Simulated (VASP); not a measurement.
The system is ZrC.

```
Zr C
1.0
     0.00000    2.36500    2.36500
     2.36500    0.00000    2.36500
     2.36500    2.36500    0.00000
Zr C
1 1
Direct
  0.50000 0.50000 0.50000
  0.00000 0.00000 0.00000
```

```yaml
Program: VASP 6.6.1
Task: relaxation of cell and atoms
Functional: PBEsol
Potentials_or_basis: VASP PAW PBE potentials, release 64 (Zr_sv, C)
Cutoff: 600 eV
k_mesh: 10 × 10 × 10
Occupations: gaussian, width 0.1 eV
Spin: no spin polarisation
```

At the start: pressure -8.2 GPa; volume 13.23 Å³/atom.

Question: How do energy, volume and symmetry change on relaxing?

Answer: Over 3 steps the energy falls by 13.0 meV/atom and the volume is 12.75 Å³/atom (-3.6 %); space group Fm-3m (No. 225, to 0.1 Å) before and after.

Step by step:
```
step  energy change (eV)  largest force (eV/Å)  pressure (GPa)  volume (Å³)
   1              0.0000                0.0000           -8.23        26.46
   2              0.0497                0.0000           16.62        23.94
   3             -0.0260                0.0000           -0.16        25.49
```

Final structure:
```cif
data_structure
_symmetry_space_group_name_H-M 'P 1'
_symmetry_Int_Tables_number 1
_cell_length_a 3.3036
_cell_length_b 3.3036
_cell_length_c 3.3036
_cell_angle_alpha 60.000
_cell_angle_beta 60.000
_cell_angle_gamma 60.000
_cell_volume 25.49
loop_
_atom_site_label
_atom_site_type_symbol
_atom_site_fract_x
_atom_site_fract_y
_atom_site_fract_z
_atom_site_occupancy
Zr1 Zr 0.50000 0.50000 0.50000 1
C1 C 0.00000 0.00000 0.00000 1
```

Caveat: the PAW data sets were made with another functional, which shifts forces and pressure a little.

The PBEsol cell relaxation behind this (2 atoms in its input) took 55 s (wall time) on one MPI rank of Intel Xeon (Emerald Rapids). Launch command: `mpirun -np 1 vasp_std > vasp.out`. The host was shared with other jobs.
